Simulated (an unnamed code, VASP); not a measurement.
## TiO2 in VASP and in the unnamed code

```
CELL_PARAMETERS angstrom
4.65386 -0.04483 0.04017
0.03275 4.64078 0.08121
-0.02490 -0.05168 2.96865
ATOMIC_POSITIONS crystal
Ti 0.01602 0.99452 0.00405
Ti 0.51720 0.48718 0.49670
O 0.30324 0.29693 0.00433
O 0.19128 0.79935 0.50362
O 0.69197 0.68822 0.00329
O 0.80315 0.19014 0.50347
```

Alike in both runs: functional PBE; k mesh 4 × 4 × 6; occupations gaussian, width 0.1 eV; no spin polarisation.

The unnamed code relaxed the structure, and its values are those at the end. VASP's run is a single point on that final structure, the one shown.

|  | VASP | unnamed code |
| --- | --- | --- |
| version | VASP 6.6.1 | unnamed code |
| potentials or method | VASP PAW PBE potentials, release 64 (Ti_sv, O) | scalar-relativistic, plane waves, PAW |
| plane-wave cutoff (eV) | 600 | 420 |
| valence electrons in the cell | 48 | 48 |

The unnamed code gave:

* gap on the k mesh at the Fermi level (eV): 1.94
* least direct gap on the mesh (eV): 1.94
* pressure (GPa): 0.0
* rms of the force components (eV/Å): 0.018

Q: Which values does VASP return?

A: gap on the k mesh at the Fermi level (eV): 1.91; least direct gap on the mesh (eV): 1.91; pressure (GPa): 0.4; rms of the force components (eV/Å): 0.022.

Cost of the runs:

- unnamed code: 29 s of wall time on 2 threads of an Arm Neoverse V1, started by `dft run input.yaml --threads 2 --pin off --max-ram 5120MiB --backend cpu --events-out ev --progress --plain --runs-dir out`.

Each time is that of a single run on a shared host, so it is rough. The unnamed code's time covers its whole relaxation, of 5 steps. The unnamed code was a development build.
